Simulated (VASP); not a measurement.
# CsCaH3 (R-3m) in VASP: a series of runs

CsCaH3 is run at these levels: LDA; tasks: single point.

Program: VASP 6.6.1. These are calculated values, not measurements. Logs are shortened: lines on timing, memory, paths and dates and some standing lists are left out, and cuts for length are marked.

## Step 1: The cell of the first run

It takes space group R-3m (No. 166, trigonal). Conventional cell: a = 6.601 Å, b = 6.601 Å, c = 7.844 Å, α = 90.00°, β = 90.00°, γ = 120.00°. Within 4.3 Å of Cs (site symmetry -3m) lie 12 H at 3.24 to 3.30 Å and 8 Ca at 3.92 to 4.03 Å. Within 3.1 Å of Ca (site symmetry -3m) lie 6 H at 2.31 Å. H (site symmetry 2/m) has 2 Ca at 2.31 Å within 3.1 Å.

## Step 2: Single point, LDA

Contents of INCAR:

```
SYSTEM = CsCaH3
  PREC = Accurate
  ENCUT = 500
  EDIFF = 1E-6
  ISMEAR = -1
  SIGMA = 0.02
  LREAL = .False.
  LASPH = .True.
  NELM = 120
  ALGO = Normal
  ISIF = 2
  LWAVE = .False.
  LCHARG = .False.
  NBANDS = 19
  GGA_COMPAT = .False.
```

Contents of KPOINTS:

```
Automatic mesh
0
Gamma
  4 4 4
  0 0 0
```

Contents of POSCAR:

```
CsCaH3
1.0
    4.6211860000     -0.0462118600     -0.0462118600
   -0.0462118600      4.6211860000     -0.0462118600
   -0.0462118600     -0.0462118600      4.6211860000
Cs Ca H
1 1 3
Direct
    0.0000000000      0.0000000000      0.0000000000
    0.5000000000      0.5000000000      0.5000000000
    0.5000000000      0.0000000000      0.5000000000
    0.0000000000      0.5000000000      0.5000000000
    0.5000000000      0.5000000000      0.0000000000
```

Potentials or basis: VASP PAW LDA potentials, release 64 (Cs_sv, Ca_sv, H).

Started as:

```sh
> cat potpaw_LDA.64/Cs_sv/POTCAR potpaw_LDA.64/Ca_sv/POTCAR potpaw_LDA.64/H/POTCAR > POTCAR
> mpirun -np 1 vasp_std > vasp.out
```

OUTCAR:

```text
SYSTEM = CsCaH3
   PREC = Accurate
   ENCUT = 500
   EDIFF = 1E-6
   ISMEAR = -1
   LREAL = .False.
   LASPH = .True.
   NELM = 120
   ISIF = 2

 ion  position               nearest neighbor table
   1  0.000  0.000  0.000-
   2  0.500  0.500  0.500-
   3  0.500  0.000  0.500-
   4  0.000  0.500  0.500-
   5  0.500  0.500  0.000-

  LATTYP: Found a trigonal (rhomboedric) cell.
 ALAT       =     4.6216480955
 COS(alpha) =    -0.0198960208

  Lattice vectors:

 A1 = (   4.6211860000,  -0.0462118600,  -0.0462118600)
 A2 = (  -0.0462118600,   4.6211860000,  -0.0462118600)
 A3 = (  -0.0462118600,  -0.0462118600,   4.6211860000)

Analysis of symmetry for initial positions (statically):
=====================================================================
 Subroutine PRICEL returns:
 Original cell was already a primitive cell.

 Routine SETGRP: Setting up the symmetry group for a
 trigonal (rhombohedral) supercell.

 Subroutine GETGRP returns: Found 12 space group operations
 (whereof 12 operations were pure point group operations)
 out of a pool of 12 trial point group operations.

The static configuration has the point symmetry D_3d.

Analysis of symmetry for dynamics (positions and initial velocities):
=====================================================================
 Subroutine PRICEL returns:
 Original cell was already a primitive cell.

 Routine SETGRP: Setting up the symmetry group for a
 trigonal (rhombohedral) supercell.

 Subroutine GETGRP returns: Found 12 space group operations
 (whereof 12 operations were pure point group operations)
 out of a pool of 12 trial point group operations.

The dynamic configuration has the point symmetry D_3d.

 Subroutine INISYM returns: Found 12 space group operations
 (whereof 12 operations are pure point group operations),
 and found     1 'primitive' translations

----------------------------------------------------------------------------------------

                                     Primitive cell

  volume of cell :      98.6573

[... 75 lines left out ...]
   ICHARG =      2    charge: 1-file 2-atom 10-const
   ISPIN  =      1    spin polarized calculation?
   LNONCOLLINEAR =      F non collinear calculations
   LSORBIT =      F    spin-orbit coupling
   LASPH  =      T    aspherical Exc in radial PAW
   ENCUT  =  500.0 eV  36.75 Ry    6.06 a.u.   8.43  8.43  8.43*2*pi/ulx,y,z
   NELM   =    120;   NELMIN=  2; NELMDL= -5     # of ELM steps
   EDIFF  = 0.1E-05   stopping-criterion for ELM
   LREAL  =      F    real-space projection
   EDIFFG = 0.1E-04   stopping-criterion for IOM
   NSW    =      0    number of steps for IOM
   IBRION =     -1    ionic relax: 0-MD 1-quasi-New 2-CG
   NFREE  =      0    steps in history (QN), initial steepest desc. (CG)
   ISIF   =      2    stress and relaxation
   ISYM   =      2    0-nonsym 1-usesym 2-fastsym
   POTIM  = 0.5000    time-step for ionic-motion
   TEBEG  =    0.0;   TEEND  =   0.0 temperature during run
   PSTRESS=    0.0 pullay stress
   NELECT =      22.0000    total number of electrons
   NUPDOWN=      -1.0000    fix difference up-down
   EMIN   =  10.00;   EMAX   =-10.00  energy-range for DOS
   EFERMI =   0.00;   METHOD = LEGACY
   ISMEAR =    -1;   SIGMA  =   0.02  broadening in eV -4-tet -1-fermi 0-gaus
   EFERMI_NEDOS =   21; number of points for ismear=-14 and -15
   IALGO  =     38    algorithm
   IMIX   =      4    mixing-type and parameters
     AMIX     =   0.40;   BMIX     =  1.00
     AMIX_MAG =   1.60;   BMIX_MAG =  1.00
  volume/ion in A,a.u.               =      19.73       133.15
  Fermi-wavevector in a.u.,A,eV,Ry     =   0.992749  1.876023 13.409222  0.985550
  Thomas-Fermi vector in A             =   2.124582
   LORBIT       =      0    0 simple, 1 ext, 2 COOP (PROOUT), +10 PAW based schemes
   GGA     = CA    functional components
   LHFCALC =     F    Hartree Fock is set to
   AEXX    =    0.0000 exact exchange contribution
   IVDW    =     0    specifies the selected vdW correction
   LEPSILON=     F    determine dielectric tensor
   LRPA    =     F    only Hartree local field effects (RPA)
 non-spin polarized calculation
  energy-cutoff  :      500.00
  volume of cell :       98.66
 maximum number of plane-waves:      2527
 NGX is ok and might be reduce to    36

 number of electron      22.0000007 magnetization

 Free energy of the ion-electron system (eV)
  ---------------------------------------------------
  ext. energy  EPLUGINS =         0.00000000
  ---------------------------------------------------
  free energy    TOTEN  =       -15.88004848 eV

  energy without entropy =      -15.88004848  energy(sigma->0) =      -15.88004848

 E-fermi :  -0.0345     XC(G=0):  -8.3904

 val. band max:       -0.4757217073   @ k =   0.5000   0.5000   0.0000
 cond. band min:       2.2717589328   @ k =   0.5000   0.5000   0.0000
 fundamental gap:      2.7474806400
 Fermi energy:        -0.0345092290

 k-point     1 :       0.0000    0.0000    0.0000
  band No.  band energies     occupation
      1     -39.0744      2.00000
      2     -20.6667      2.00000
      3     -20.3955      2.00000
      4     -20.3746      2.00000
      5     -20.3746      2.00000
      6      -7.4106      2.00000
[... 263 lines left out ...]
      6      -7.6973      2.00000
[... 11 lines left out ...]
     18       7.9732      0.00000
     19       8.1572      0.00000

------------------------ aborting loop because EDIFF is reached ----------------------------------------

  FORCE on cell =-STRESS in cart. coord.  units (eV):
  Direction    XX          YY          ZZ          XY          YZ          ZX
  --------------------------------------------------------------------------------------
  -------------------------------------------------------------------------------------
  Total       -1.4326124     -1.4326124     -1.4326124      0.2306127      0.2306127      0.2306127
  in kB      -23.2653786    -23.2653786    -23.2653786      3.7451110      3.7451110      3.7451110
  external PRESSURE =     -23.2653786 kB  Pullay stress =       0.0000000 kB

 VOLUME and BASIS-vectors are now :
 -----------------------------------------------------------------------------
  energy-cutoff  :      500.00
  volume of cell :       98.66
      direct lattice vectors                 reciprocal lattice vectors
     4.621186000 -0.046211860 -0.046211860     0.216438391  0.002186246  0.002186246
    -0.046211860  4.621186000 -0.046211860     0.002186246  0.216438391  0.002186246
    -0.046211860 -0.046211860  4.621186000     0.002186246  0.002186246  0.216438391

 POSITION                                       TOTAL-FORCE (eV/Angst)
 -----------------------------------------------------------------------------------
      0.00000      0.00000      0.00000         0.000000      0.000000      0.000000
      2.26438      2.26438      2.26438        -0.000000     -0.000000      0.000000
      2.28749     -0.04621      2.28749         0.000000      0.000000      0.000000
     -0.04621      2.28749      2.28749         0.000000      0.000000     -0.000000
      2.28749      2.28749     -0.04621         0.000000      0.000000      0.000000
 -----------------------------------------------------------------------------------
    total drift:                                0.000000      0.000000      0.000000

  FREE ENERGIE OF THE ION-ELECTRON SYSTEM (eV)
  ---------------------------------------------------
  free  energy   TOTEN  =       -15.8800484768 eV

  energy  without entropy=      -15.8800484767  energy(sigma->0) =      -15.88004848
```

OSZICAR:

```text
N       E                     dE             d eps       ncg     rms          rms(c)
DAV:   1     0.136660787547E+03    0.13666E+03   -0.10106E+04   494   0.101E+03
DAV:   2    -0.740241414555E+01   -0.14406E+03   -0.14178E+03   615   0.237E+02
DAV:   3    -0.171849328004E+02   -0.97825E+01   -0.97512E+01   840   0.540E+01
DAV:   4    -0.174305408035E+02   -0.24561E+00   -0.24529E+00   712   0.717E+00
DAV:   5    -0.174363267065E+02   -0.57859E-02   -0.57857E-02   695   0.831E-01    0.654E+00
DAV:   6    -0.162243172138E+02    0.12120E+01   -0.11480E+00   542   0.414E+00    0.320E+00
DAV:   7    -0.158768216599E+02    0.34750E+00   -0.15457E+00   565   0.429E+00    0.762E-01
DAV:   8    -0.158862095637E+02   -0.93879E-02   -0.15682E-01   609   0.186E+00    0.363E-01
DAV:   9    -0.158800588617E+02    0.61507E-02   -0.15303E-02   589   0.542E-01    0.604E-02
DAV:  10    -0.158800531380E+02    0.57237E-05   -0.20288E-03   696   0.231E-01    0.271E-02
DAV:  11    -0.158800558188E+02   -0.26808E-05   -0.51075E-05   657   0.343E-02    0.246E-02
DAV:  12    -0.158800623165E+02   -0.64977E-05   -0.80530E-05   764   0.573E-02    0.266E-02
DAV:  13    -0.158800484680E+02    0.13848E-04   -0.57077E-05   606   0.313E-02    0.999E-03
DAV:  14    -0.158800484768E+02   -0.87166E-08   -0.28849E-06   426   0.909E-03
   1 F= -.15880048E+02 E0= -.15880048E+02  d E =-.115432E-10
```

stdout:

```text
POSCAR found type information on POSCAR CsCaH
 POSCAR found :  3 types and       5 ions
 scaLAPACK will be used
 LDA part: xc-table for (Slater(with rela. corr.)+CA(PZ))
 , standard interpolation
 POSCAR, INCAR and KPOINTS ok, starting setup
 FFT: planning ... GRIDC
 FFT: planning ... GRID_SOFT
 FFT: planning ... GRID
 WAVECAR not read
 entering main loop
```

It took 29 s on 1 thread of Intel Xeon (Emerald Rapids), shared host; peak memory 0.18 GiB.

What came out:

- Free energy: -15.8800 eV
- Pressure: -2.3 GPa
- Band gap on the k mesh: 2.75 eV

Caveat: spin-orbit coupling is left out, which moves the levels of the heavy elements. A k mesh can miss the band edges.

## Step 3: Single point, LDA

Contents of INCAR:

```
SYSTEM = CsCaH3
PREC = Accurate ; ENCUT = 500
EDIFF = 1E-6 ; ISMEAR = -1
SIGMA = 0.02 ; LREAL = .False.
LASPH = .True. ; NELM = 120
ALGO = Normal ; ISIF = 2
LWAVE = .False. ; LCHARG = .False.
GGA = CA ; NBANDS = 19
GGA_COMPAT = .False.
```

KPOINTS is that of step 2.

POSCAR: that of step 2 with these lines changed.

```diff
@@ -2,5 +2,5 @@
 1.0
-    4.6211860000     -0.0462118600     -0.0462118600
-   -0.0462118600      4.6211860000     -0.0462118600
-   -0.0462118600     -0.0462118600      4.6211860000
+    4.6211860000     -0.0154039533     -0.0154039533
+   -0.0154039533      4.6211860000     -0.0154039533
+   -0.0154039533     -0.0154039533      4.6211860000
 Cs Ca H
```

Potentials or basis: VASP PAW LDA potentials, release 64 (Cs_sv, Ca_sv, H).

Started as:

```sh
> cat potpaw_LDA.64/Cs_sv/POTCAR potpaw_LDA.64/Ca_sv/POTCAR potpaw_LDA.64/H/POTCAR > POTCAR
> mpirun -np 1 vasp_std > vasp.out
```

It took 22 s on 1 thread of Intel Xeon 8481C, shared host; peak memory 0.18 GiB.

Results (log left out):

| Quantity | Value |
| --- | --- |
| Free energy | -15.8859 eV |
| Pressure | -2.3 GPa |
| Band gap on the k mesh | 2.78 eV |

Stress tensor (GPa, compression positive):
```
-2.34  0.12  0.12
 0.12 -2.34  0.12
 0.12  0.12 -2.34
```

Levels at points of the mesh, in eV from the valence-band top:
```tsv
k point	band 7	band 8	band 9	band 10	band 11	band 12	band 13	band 14	band 15	band 16
(0.00, 0.00, 0.00)	-6.88	-6.88	-2.83	-0.70	-0.70	5.31	5.35	5.35	6.27	6.27
(0.50, 0.00, 0.00)	-6.85	-6.85	-1.26	-0.91	-0.41	4.66	5.13	5.14	5.35	5.37
(0.50, 0.50, 0.00)	-7.27	-6.80	-1.52	-0.03	0.00	2.78	4.20	4.20	5.01	5.79
(0.50, 0.50, 0.50)	-7.19	-7.19	-0.64	-0.64	-0.60	4.42	4.42	4.46	4.80	5.84
```

Caveat: spin-orbit coupling is left out, which moves the levels of the heavy elements.

## Step 4: Single point, LDA

Contents of INCAR:

```
SYSTEM = CsCaH3
PREC = Accurate
ENCUT = 500
EDIFF = 1E-6
ISMEAR = -1
SIGMA = 0.02
LREAL = .FALSE.
LASPH = .TRUE.
NELM = 120
ALGO = Normal
ISIF = 2
LWAVE = .FALSE.
LCHARG = .FALSE.
GGA = CA
NBANDS = 19
GGA_COMPAT = .FALSE.
```

Contents of KPOINTS:

```
Automatic mesh
0
G
  4 4 4
  0 0 0
```

POSCAR: that of step 3 with these lines changed.

```diff
@@ -2,5 +2,5 @@
 1.0
-    4.6211860000     -0.0154039533     -0.0154039533
-   -0.0154039533      4.6211860000     -0.0154039533
-   -0.0154039533     -0.0154039533      4.6211860000
+    4.6211860000      0.0308079067      0.0308079067
+    0.0308079067      4.6211860000      0.0308079067
+    0.0308079067      0.0308079067      4.6211860000
 Cs Ca H
```

Potentials or basis: VASP PAW LDA potentials, release 64 (Cs_sv, Ca_sv, H).

Started as:

```sh
> cat potpaw_LDA.64/Cs_sv/POTCAR potpaw_LDA.64/Ca_sv/POTCAR potpaw_LDA.64/H/POTCAR > POTCAR
> mpirun -np 1 vasp_std > vasp.out
```

OUTCAR:

```text
SYSTEM = CsCaH3
   PREC = Accurate
   ENCUT = 500
   EDIFF = 1E-6
   ISMEAR = -1
   LREAL = .FALSE.
   LASPH = .TRUE.
   NELM = 120
   ISIF = 2
   GGA = CA

 ion  position               nearest neighbor table
   1  0.000  0.000  0.000-
   2  0.500  0.500  0.500-
   3  0.500  0.000  0.500-
   4  0.000  0.500  0.500-
   5  0.500  0.500  0.000-
[... 473 lines left out ...]

  FORCE on cell =-STRESS in cart. coord.  units (eV):
  Direction    XX          YY          ZZ          XY          YZ          ZX
  --------------------------------------------------------------------------------------
  -------------------------------------------------------------------------------------
  Total       -1.4372641     -1.4372641     -1.4372641     -0.1512608     -0.1512608     -0.1512608
  in kB      -23.3369706    -23.3369706    -23.3369706     -2.4560339     -2.4560339     -2.4560339
  external PRESSURE =     -23.3369706 kB  Pullay stress =       0.0000000 kB

 VOLUME and BASIS-vectors are now :
 -----------------------------------------------------------------------------
  energy-cutoff  :      500.00
  volume of cell :       98.67
      direct lattice vectors                 reciprocal lattice vectors
     4.621186000  0.030807907  0.030807907     0.216413775 -0.001433204 -0.001433204
     0.030807907  4.621186000  0.030807907    -0.001433204  0.216413775 -0.001433204
     0.030807907  0.030807907  4.621186000    -0.001433204 -0.001433204  0.216413775

 POSITION                                       TOTAL-FORCE (eV/Angst)
 -----------------------------------------------------------------------------------
      0.00000      0.00000      0.00000        -0.000000      0.000000      0.000000
      2.34140      2.34140      2.34140         0.000000     -0.000000      0.000000
      2.32600      0.03081      2.32600        -0.000000      0.000000      0.000000
      0.03081      2.32600      2.32600        -0.000000      0.000000     -0.000000
      2.32600      2.32600      0.03081        -0.000000      0.000000      0.000000
 -----------------------------------------------------------------------------------
    total drift:                                0.000000      0.000000      0.000000

  FREE ENERGIE OF THE ION-ELECTRON SYSTEM (eV)
  ---------------------------------------------------
  free  energy   TOTEN  =       -15.8837261374 eV

  energy  without entropy=      -15.8837261374  energy(sigma->0) =      -15.88372614
```

OSZICAR:

```text
N       E                     dE             d eps       ncg     rms          rms(c)
DAV:   1     0.133716613265E+03    0.13372E+03   -0.98125E+03   494   0.982E+02
DAV:   2    -0.759090307268E+01   -0.14131E+03   -0.13812E+03   603   0.235E+02
DAV:   3    -0.172268282327E+02   -0.96359E+01   -0.96035E+01   870   0.536E+01
DAV:   4    -0.174326764948E+02   -0.20585E+00   -0.20567E+00   680   0.678E+00
DAV:   5    -0.174390466969E+02   -0.63702E-02   -0.63698E-02   720   0.828E-01    0.654E+00
DAV:   6    -0.162268535325E+02    0.12122E+01   -0.11501E+00   545   0.414E+00    0.321E+00
DAV:   7    -0.158804183256E+02    0.34644E+00   -0.15819E+00   571   0.431E+00    0.767E-01
DAV:   8    -0.158906783993E+02   -0.10260E-01   -0.16659E-01   610   0.190E+00    0.389E-01
DAV:   9    -0.158837600499E+02    0.69183E-02   -0.16820E-02   623   0.564E-01    0.632E-02
DAV:  10    -0.158837294623E+02    0.30588E-04   -0.20473E-03   671   0.234E-01    0.263E-02
DAV:  11    -0.158837328470E+02   -0.33846E-05   -0.55841E-05   663   0.361E-02    0.236E-02
DAV:  12    -0.158837404257E+02   -0.75787E-05   -0.73510E-05   767   0.550E-02    0.253E-02
DAV:  13    -0.158837260404E+02    0.14385E-04   -0.59298E-05   613   0.325E-02    0.942E-03
DAV:  14    -0.158837261374E+02   -0.97052E-07   -0.29972E-06   432   0.863E-03
   1 F= -.15883726E+02 E0= -.15883726E+02  d E =-.338008E-13
```

It took 17 s on 1 thread of Intel Xeon 8481C, shared host; peak memory 0.18 GiB.

What came out:

| Quantity | Value |
| --- | --- |
| Free energy | -15.8837 eV |
| Pressure | -2.3 GPa |
| Band gap on the k mesh | 2.76 eV |

Stress tensor (GPa, compression positive):
```
-2.33 -0.25 -0.25
-0.25 -2.33 -0.25
-0.25 -0.25 -2.33
```

Levels at points of the mesh, in eV from the valence-band top:
```csv
k point,band 9,band 10,band 11,band 12,band 13,band 14
"(0.00, 0.00, 0.00)",-2.84,-0.71,-0.71,5.28,5.28,5.39
"(0.50, 0.00, 0.00)",-1.27,-0.92,-0.43,4.64,5.11,5.13
"(0.50, 0.50, 0.00)",-1.54,-0.06,0.00,2.76,4.18,4.19
"(0.50, 0.50, 0.50)",-0.70,-0.61,-0.61,4.37,4.45,4.45
```

Caveat: spin-orbit coupling is left out, which moves the levels of the heavy elements.

## Step 5: Overview

| cell | gap on the mesh (eV) | pressure (GPa) |
| --- | --- | --- |
| a = 4.622 Å, angles 91.1°, 5 atoms | 2.75 | -2.3 |
| a = 4.621 Å, angles 90.4°, 5 atoms | 2.78 | -2.3 |
| a = 4.621 Å, angles 89.2°, 5 atoms | 2.76 | -2.3 |

Alike in all rows: task single point; level LDA; potentials or basis VASP PAW LDA potentials, release 64 (Cs_sv, Ca_sv, H); no spin polarisation; k mesh 4 × 4 × 4; cutoff (eV) 500; smearing fermi-dirac 0.02 eV.

Caveats: spin-orbit coupling is left out, which moves the levels of the heavy elements.

Absolute energies hang on the potentials; compare differences alone.
